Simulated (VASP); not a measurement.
# K (P6_3/mmc) in VASP: a series of runs

The runs below take K through single point, relaxation of cell and atoms, with PBE.

Everything below comes from runs of VASP 6.6.1. Logs are shortened: lines on timing, memory, paths and dates and some standing lists are left out, and cuts for length are marked.

## (1) The cell of the first run

The structure is hexagonal, space group P6_3/mmc (No. 194). Conventional cell: a = 4.709 Å, b = 4.709 Å, c = 23.078 Å, α = 90.00°, β = 90.00°, γ = 120.00°.

This isn't the form of K at room conditions, which is bcc.

## (2) Single point, PBE

Contents of INCAR:

```
SYSTEM = K
PREC = Accurate
ENCUT = 520
EDIFF = 1E-7
ISMEAR = 0
SIGMA = 0.1
LREAL = .False.
LASPH = .True.
NELM = 80
ALGO = Fast
ISIF = 2
LWAVE = .False.
LCHARG = .False.
GGA = PE
NBANDS = 36
```

Contents of KPOINTS:

```
regular mesh
0
Gamma
  12 12 2
  0 0 0
```

Contents of POSCAR:

```
K
1.0
    4.7094780161      0.0000000000      0.0000000000
   -2.3547390081      4.0785276005      0.0000000000
    0.0000000000      0.0000000000     23.0780641437
K
6
Direct
    0.0000000000      0.0000000000      0.0000000000
    0.3333333333      0.6666666667      0.1666666667
    0.6666666667      0.3333333333      0.3333333333
    0.0000000000      0.0000000000      0.5000000000
    0.6666666667      0.3333333333      0.6666666667
    0.3333333333      0.6666666667      0.8333333333
```

Potentials or basis: VASP PAW PBE potentials, release 64 (K_sv).

Command:

```
$ cat potpaw_PBE.64/K_sv/POTCAR > POTCAR
$ mpirun -np 1 vasp_std > vasp.out
```

OUTCAR:

```text
SYSTEM = K
   PREC = Accurate
   ENCUT = 520
   EDIFF = 1E-7
   ISMEAR = 0
   LREAL = .False.
   LASPH = .True.
   NELM = 80
   ISIF = 2
   GGA = PE

 ion  position               nearest neighbor table
   1  0.000  0.000  0.000-
   2  0.333  0.667  0.167-
   3  0.667  0.333  0.333-
   4  0.000  0.000  0.500-
   5  0.667  0.333  0.667-
   6  0.333  0.667  0.833-

  LATTYP: Found a hexagonal cell.
 ALAT       =     4.7094780161
 C/A-ratio  =     4.9003443831

  Lattice vectors:

 A1 = (   4.7094780161,   0.0000000000,   0.0000000000)
 A2 = (  -2.3547390081,   4.0785276005,   0.0000000000)
 A3 = (   0.0000000000,   0.0000000000,  23.0780641437)

Analysis of symmetry for initial positions (statically):
=====================================================================
 Subroutine PRICEL returns:
 Original cell was already a primitive cell.

 Routine SETGRP: Setting up the symmetry group for a
 hexagonal supercell.

 Subroutine GETGRP returns: Found 24 space group operations
 (whereof 12 operations were pure point group operations)
 out of a pool of 24 trial point group operations.

The static configuration has the point symmetry D_3h.
 The point group associated with its full space group is D_6h.

Analysis of symmetry for dynamics (positions and initial velocities):
=====================================================================
 Subroutine PRICEL returns:
 Original cell was already a primitive cell.

 Routine SETGRP: Setting up the symmetry group for a
 hexagonal supercell.

 Subroutine GETGRP returns: Found 24 space group operations
 (whereof 12 operations were pure point group operations)
 out of a pool of 24 trial point group operations.

The dynamic configuration has the point symmetry D_3h.
 The point group associated with its full space group is D_6h.

 Subroutine INISYM returns: Found 24 space group operations
 (whereof 12 operations are pure point group operations),
 and found     1 'primitive' translations

----------------------------------------------------------------------------------------

                                     Primitive cell
[... 97 lines left out ...]
   ENCUT  =  520.0 eV  38.22 Ry    6.18 a.u.   8.76  8.76 42.91*2*pi/ulx,y,z
   NELM   =     80;   NELMIN=  2; NELMDL= -5     # of ELM steps
   EDIFF  = 0.1E-06   stopping-criterion for ELM
   LREAL  =      F    real-space projection
   EDIFFG = 0.1E-05   stopping-criterion for IOM
   NSW    =      0    number of steps for IOM
   IBRION =     -1    ionic relax: 0-MD 1-quasi-New 2-CG
   NFREE  =      0    steps in history (QN), initial steepest desc. (CG)
   ISIF   =      2    stress and relaxation
   ISYM   =      2    0-nonsym 1-usesym 2-fastsym
   POTIM  = 0.5000    time-step for ionic-motion
   TEBEG  =    0.0;   TEEND  =   0.0 temperature during run
   PSTRESS=    0.0 pullay stress
   NELECT =      54.0000    total number of electrons
   NUPDOWN=      -1.0000    fix difference up-down
   EMIN   =  10.00;   EMAX   =-10.00  energy-range for DOS
   EFERMI =   0.00;   METHOD = LEGACY
   ISMEAR =     0;   SIGMA  =   0.10  broadening in eV -4-tet -1-fermi 0-gaus
   EFERMI_NEDOS =   21; number of points for ismear=-14 and -15
   IALGO  =     68    algorithm
   IMIX   =      4    mixing-type and parameters
     AMIX     =   0.40;   BMIX     =  1.00
     AMIX_MAG =   1.60;   BMIX_MAG =  1.00
  volume/ion in A,a.u.               =      73.88       498.56
  Fermi-wavevector in a.u.,A,eV,Ry     =   0.811548  1.533603  8.960936  0.658610
  Thomas-Fermi vector in A             =   1.920928
   LORBIT       =      0    0 simple, 1 ext, 2 COOP (PROOUT), +10 PAW based schemes
   GGA     = PE    functional components
   LHFCALC =     F    Hartree Fock is set to
   AEXX    =    0.0000 exact exchange contribution
   IVDW    =     0    specifies the selected vdW correction
   LEPSILON=     F    determine dielectric tensor
   LRPA    =     F    only Hartree local field effects (RPA)
 non-spin polarized calculation
 RMM-DIIS sequential band-by-band and
 Gauss-broadening in eV      SIGMA  =   0.10
  energy-cutoff  :      520.00
  volume of cell :      443.28
 maximum number of plane-waves:     11995
 NGX is ok and might be reduce to    36

 number of electron      54.0000004 magnetization

 Free energy of the ion-electron system (eV)
  ---------------------------------------------------
  ext. energy  EPLUGINS =         0.00000000
  ---------------------------------------------------
  free energy    TOTEN  =        -6.30008775 eV

  energy without entropy =       -6.27731891  energy(sigma->0) =       -6.28870333

 E-fermi :  -0.1476     XC(G=0):  -5.6398

 val. band max:       -0.1689691624   @ k =   0.1667  -0.0000   0.5000
 cond. band min:      -0.1461291843   @ k =   0.3333   0.1667   0.0000
 fundamental gap:      0.0228399782
 Fermi energy:        -0.1475937030

 k-point     1 :       0.0000    0.0000    0.0000
  band No.  band energies     occupation
      1     -32.2594      2.00000
      2     -32.2586      2.00000
      3     -32.2585      2.00000
      4     -32.2568      2.00000
      5     -32.2567      2.00000
      6     -32.2558      2.00000
[... 925 lines left out ...]
     35       1.9998      0.00000
     36       2.0007      0.00000

 [... further k-points ...]

------------------------ aborting loop because EDIFF is reached ----------------------------------------

  FORCE on cell =-STRESS in cart. coord.  units (eV):
  Direction    XX          YY          ZZ          XY          YZ          ZX
  --------------------------------------------------------------------------------------
  -------------------------------------------------------------------------------------
  Total       -0.0192313     -0.0192313     -0.0064844      0.0000000      0.0000000     -0.0000000
  in kB       -0.0695094     -0.0695094     -0.0234373      0.0000000      0.0000000     -0.0000000
  external PRESSURE =      -0.0541520 kB  Pullay stress =       0.0000000 kB

 VOLUME and BASIS-vectors are now :
 -----------------------------------------------------------------------------
  energy-cutoff  :      520.00
  volume of cell :      443.28
      direct lattice vectors                 reciprocal lattice vectors
     4.709478016  0.000000000  0.000000000     0.212337757  0.122593261  0.000000000
    -2.354739008  4.078527601  0.000000000     0.000000000  0.245186523  0.000000000
     0.000000000  0.000000000 23.078064144     0.000000000  0.000000000  0.043331191

 POSITION                                       TOTAL-FORCE (eV/Angst)
 -----------------------------------------------------------------------------------
      0.00000      0.00000      0.00000         0.000000     -0.000000      0.000000
     -0.00000      2.71902      3.84634        -0.000000     -0.000000     -0.000074
      2.35474      1.35951      7.69269         0.000000     -0.000000      0.000074
      0.00000      0.00000     11.53903         0.000000     -0.000000      0.000000
      2.35474      1.35951     15.38538        -0.000000     -0.000000     -0.000074
     -0.00000      2.71902     19.23172         0.000000      0.000000      0.000074
 -----------------------------------------------------------------------------------
    total drift:                                0.000000      0.000000      0.000000

  FREE ENERGIE OF THE ION-ELECTRON SYSTEM (eV)
  ---------------------------------------------------
  free  energy   TOTEN  =        -6.3000877487 eV

  energy  without entropy=       -6.2773189082  energy(sigma->0) =       -6.28870333
```

stdout:

```text
[... 18 lines left out ...]
 num prob  num prob  num prob  num prob  num prob  num prob  num prob  num prob  num prob  num prob  num prob  num prob  num prob  num prob  num prob  num prob  num prob  num prob  num prob  num prob  num prob  num prob  num prob  num prob  num prob  num prob  num prob  num prob  num prob  num prob  num prob  num prob  num prob  num prob  num prob  num prob  num prob  num prob  num prob  num prob  num prob  num prob  num prob  num prob  num prob  num prob  num prob  num prob  num prob  num prob RMM:  20    -0.630008774867E+01   -0.19367E-07   -0.81977E-07  3005   0.277E-03
```

It took 37 min on 1 thread of Intel Xeon 8259CL, shared host; peak memory 0.75 GiB.

Results:

| Quantity | Value |
| --- | --- |
| Free energy | -6.3001 eV |
| Pressure | 0.0 GPa |
| Band gap on the k mesh | zero (bands 27 and 28 overlap by 2.32 eV) |

Levels at points of the mesh, in eV from the Fermi level:
```tsv
k point	band 24	band 25	band 26	band 27	band 28	band 29	band 30	band 31
(0.00, 0.00, 0.00)	-15.56	-2.13	-1.81	-1.81	-0.90	-0.90	0.34	0.57
(0.50, 0.00, 0.00)	-15.57	0.19	0.20	0.39	0.40	0.50	0.51	1.03
(0.00, 0.00, 0.50)	-15.56	-2.05	-2.05	-1.42	-1.42	-0.27	-0.27	1.23
(0.50, 0.00, 0.50)	-15.57	0.23	0.23	0.30	0.30	0.67	0.67	0.83
```

## (3) Relaxation of cell and atoms, PBE

Contents of INCAR:

```
PREC     = Accurate       # precision mode
ENCUT    = 600            # plane-wave cutoff, eV
EDIFF    = 1E-6           # SCF threshold, eV
ISMEAR   = 0              # smearing method
SIGMA    = 0.1            # smearing width, eV
LREAL    = F              # projectors in reciprocal space
LASPH    = T              # aspherical terms in the spheres
NELM     = 60             # most SCF steps
ALGO     = Fast           # electronic algorithm
ISIF     = 3              # what is computed and relaxed
LWAVE    = F              # write WAVECAR
LCHARG   = F              # write CHGCAR
GGA      = PE             # functional
IBRION   = 2              # ionic algorithm
NSW      = 65             # ionic steps
EDIFFG   = -0.01          # ionic threshold
```

Contents of KPOINTS:

```
Automatic mesh
0
Gamma
  12 12 3
```

Contents of POSCAR:

```
K
1.0
    4.7094780161      0.0000000000      0.0000000000
   -2.3547390081      4.0785276005      0.0000000000
    0.0000000000      0.0000000000     15.3853760958
K
4
Direct
    0.0000000000      0.0000000000      0.0000000000
    0.3333333333      0.6666666667      0.2500000000
    0.0000000000      0.0000000000      0.5000000000
    0.6666666667      0.3333333333      0.7500000000
```

Potentials or basis: VASP PAW PBE potentials, release 64 (K_sv).

Command:

```
$ cat potpaw_PBE.64/K_sv/POTCAR > POTCAR
$ mpirun -np 1 vasp_std > vasp.out
```

OUTCAR:

```text
PREC = Accurate
   ENCUT = 600
   EDIFF = 1E-6
   ISMEAR = 0
   LREAL = F
   LASPH = T
   NELM = 60
   ISIF = 3
   GGA = PE
   IBRION = 2
   NSW = 65
   EDIFFG = -0.01

 ion  position               nearest neighbor table
   1  0.000  0.000  0.000-
   2  0.333  0.667  0.250-
   3  0.000  0.000  0.500-
   4  0.667  0.333  0.750-

  LATTYP: Found a hexagonal cell.
 ALAT       =     4.7094780161
 C/A-ratio  =     3.2668962554

  Lattice vectors:

 A1 = (   4.7094780161,   0.0000000000,   0.0000000000)
 A2 = (  -2.3547390081,   4.0785276005,   0.0000000000)
 A3 = (   0.0000000000,   0.0000000000,  15.3853760958)

Analysis of symmetry for initial positions (statically):
=====================================================================
 Subroutine PRICEL returns:
 Original cell was already a primitive cell.

 Routine SETGRP: Setting up the symmetry group for a
 hexagonal supercell.

 Subroutine GETGRP returns: Found 24 space group operations
 (whereof 12 operations were pure point group operations)
 out of a pool of 24 trial point group operations.

The static configuration has the point symmetry D_3d.
 The point group associated with its full space group is D_6h.

Analysis of symmetry for dynamics (positions and initial velocities):
=====================================================================
 Subroutine PRICEL returns:
 Original cell was already a primitive cell.

 Routine SETGRP: Setting up the symmetry group for a
 hexagonal supercell.

 Subroutine GETGRP returns: Found 24 space group operations
 (whereof 12 operations were pure point group operations)
 out of a pool of 24 trial point group operations.

[... 121 lines left out ...]
   EFERMI_NEDOS =   21; number of points for ismear=-14 and -15
   IALGO  =     68    algorithm
   IMIX   =      4    mixing-type and parameters
     AMIX     =   0.40;   BMIX     =  1.00
     AMIX_MAG =   1.60;   BMIX_MAG =  1.00
  volume/ion in A,a.u.               =      73.88       498.56
  Fermi-wavevector in a.u.,A,eV,Ry     =   0.811548  1.533603  8.960936  0.658610
  Thomas-Fermi vector in A             =   1.920928
   LORBIT       =      0    0 simple, 1 ext, 2 COOP (PROOUT), +10 PAW based schemes
   GGA     = PE    functional components
   LHFCALC =     F    Hartree Fock is set to
   AEXX    =    0.0000 exact exchange contribution
   IVDW    =     0    specifies the selected vdW correction
   LEPSILON=     F    determine dielectric tensor
   LRPA    =     F    only Hartree local field effects (RPA)
 conjugate gradient relaxation of ions
 non-spin polarized calculation
 RMM-DIIS sequential band-by-band and
 Gauss-broadening in eV      SIGMA  =   0.10
  energy-cutoff  :      600.00
  volume of cell :      295.52
 maximum number of plane-waves:      9908
 NGX is ok and might be reduce to    40

 number of electron      36.0000001 magnetization

 Free energy of the ion-electron system (eV)
  ---------------------------------------------------
  ext. energy  EPLUGINS =         0.00000000
  ---------------------------------------------------
  free energy    TOTEN  =        -4.20062494 eV

  energy without entropy =       -4.18544379  energy(sigma->0) =       -4.19303437

 E-fermi :  -0.1481     XC(G=0):  -5.6401

 val. band max:       -0.1694924546   @ k =   0.1667  -0.0000   0.3333
 cond. band min:      -0.1464258120   @ k =   0.3333   0.1667   0.3333
 fundamental gap:      0.0230666427
 Fermi energy:        -0.1481003279

 k-point     1 :       0.0000    0.0000    0.0000
  band No.  band energies     occupation
      1     -32.2594      2.00000
      2     -32.2579      2.00000
      3     -32.2573      2.00000
      4     -32.2558      2.00000
      5     -15.7758      2.00000
      6     -15.7439      2.00000
[... 589 lines left out ...]
     21       1.4958      0.00000
     22       1.6816      0.00000

 [... further k-points ...]

------------------------ aborting loop because EDIFF is reached ----------------------------------------

  FORCE on cell =-STRESS in cart. coord.  units (eV):
  Direction    XX          YY          ZZ          XY          YZ          ZX
  --------------------------------------------------------------------------------------
  -------------------------------------------------------------------------------------
  Total        0.0119763      0.0119763      0.0182719     -0.0000000      0.0000000      0.0000000
  in kB        0.0649305      0.0649305      0.0990627     -0.0000000      0.0000000      0.0000000
  external PRESSURE =       0.0763079 kB  Pullay stress =       0.0000000 kB

 VOLUME and BASIS-vectors are now :
 -----------------------------------------------------------------------------
  energy-cutoff  :      600.00
  volume of cell :      295.52
      direct lattice vectors                 reciprocal lattice vectors
     4.709478016  0.000000000  0.000000000     0.212337757  0.122593261  0.000000000
    -2.354739008  4.078527601  0.000000000     0.000000000  0.245186523  0.000000000
     0.000000000  0.000000000 15.385376096     0.000000000  0.000000000  0.064996786

 POSITION                                       TOTAL-FORCE (eV/Angst)
 -----------------------------------------------------------------------------------
      0.00000      0.00000      0.00000         0.000000      0.000000     -0.000000
     -0.00000      2.71902      3.84634        -0.000000      0.000000     -0.000000
      0.00000      0.00000      7.69269         0.000000      0.000000     -0.000000
      2.35474      1.35951     11.53903         0.000000     -0.000000      0.000000
 -----------------------------------------------------------------------------------
    total drift:                                0.000000     -0.000000      0.000000

  FREE ENERGIE OF THE ION-ELECTRON SYSTEM (eV)
  ---------------------------------------------------
  free  energy   TOTEN  =        -4.2006249399 eV

  energy  without entropy=       -4.1854437907  energy(sigma->0) =       -4.19303437

 reached required accuracy - stopping structural energy minimisation
```

Run time: 14 min. Hardware: 1 thread of Intel Xeon 8259CL, shared host; peak memory 0.59 GiB.

What came out:

```yaml
Free_energy: -4.2006 eV
Pressure_after_relaxing: 0.0 GPa
Band_gap_on_the_k_mesh: zero (bands 18 and 19 overlap by 2.30 eV)
```

Final structure:
```
CELL_PARAMETERS angstrom
4.70948 0.00000 0.00000
-2.35474 4.07853 0.00000
0.00000 0.00000 15.38538
ATOMIC_POSITIONS crystal
K 0.00000 0.00000 0.00000
K 0.33333 0.66667 0.25000
K 0.00000 0.00000 0.50000
K 0.66667 0.33333 0.75000
```

The gap in the log of VASP goes by the Fermi energy; the results here count the filled bands.